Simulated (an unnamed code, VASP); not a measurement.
**One calculation of Sr, two programs**

INCAR

```
PREC = Accurate ; ENCUT = 520
EDIFF = 1E-8 ; ISMEAR = -1
SIGMA = 0.05 ; LREAL = False
LASPH = True ; NELM = 60
ALGO = Normal ; ISIF = 2
LWAVE = False ; LCHARG = False
GGA = CA ; LEFG = True
NBANDS = 11
```

KPOINTS

```
regular mesh
0
Gamma
  12 12 12
```

Contents of POSCAR:

```
Sr
1.0
   -2.4250000000      2.4250000000      2.4250000000
    2.4250000000     -2.4250000000      2.4250000000
    2.4250000000      2.4250000000     -2.4250000000
Sr
1
Direct
    0.0000000000      0.0000000000      0.0000000000
```

Input for the unnamed code:

```yaml
crystal:
  lattice:
    - [-2.425, 2.425, 2.425]
    - [2.425, -2.425, 2.425]
    - [2.425, 2.425, -2.425]
  atoms:
    - { symbol: Sr, position: [0.0, 0.0, 0.0] }
kpoints:
  mp_grid: { grid: [12, 12, 12] }
  band_path:
    path:
      - [0.0, 0.0, 0.0]
      - [0.5, -0.5, 0.5]
      - [0.0, 0.0, 0.5]
      - [0.0, 0.0, 0.0]
      - [0.25, 0.25, 0.25]
      - [0.5, -0.5, 0.5]
      - [0.25, 0.25, 0.25]
      - [0.0, 0.0, 0.5]
    npoints: 5
scf:
  occupations: { method: fermi_dirac, width: 0.05 }
hamiltonian:
  xc: lda
  pseudopotentials: { kind: paw }
output:
  forces: true
  stress: true
  eigenvalues: true
  efg: { contact_densities: true }
```

Alike in both runs: task electric field gradients; functional LDA; k mesh 12 × 12 × 12; occupations fermi-dirac, width 0.05 eV; no spin polarisation.

|  | VASP | unnamed code |
| --- | --- | --- |
| version | VASP 6.6.1 | unnamed code |
| potentials or method | VASP PAW LDA potentials, release 64 (Sr_sv) | PAW with the unnamed code's default frozen-core files, scalar-relativistic |
| plane-wave cutoff (eV) | 520 | 420 |
| valence electrons in the cell | 10 | 10 |

```csv
,VASP,unnamed code,unnamed code less VASP
gap on the k mesh at the Fermi level (eV),none,none,-
pressure (GPa),-1.8,-1.8,+0.01
```

LDA's correlation is that of Perdew and Zunger in VASP and of Perdew and Wang (1992) in the unnamed code. A gap of «none» marks a metal or a gap that the smearing closes.

Time and hardware:

|  | unnamed code | VASP |
| --- | --- | --- |
| wall time | 2.8 s | not given |
| run on | 1 thread | 1 core |
| processor | Arm Neoverse V2 | Intel Xeon Platinum 8488C (Sapphire Rapids) |
| launch command | `dft run input.yaml --threads 1 --pin off --max-ram 2048MiB --backend cpu --events-out ev --progress --plain --runs-dir out` | `mpirun -np 1 vasp_std > vasp.out` |

Each run was timed once on a host shared with other jobs, which can slow it. A time includes anything else that the run computed. The unnamed code was a development build. These times show the scale of the cost.
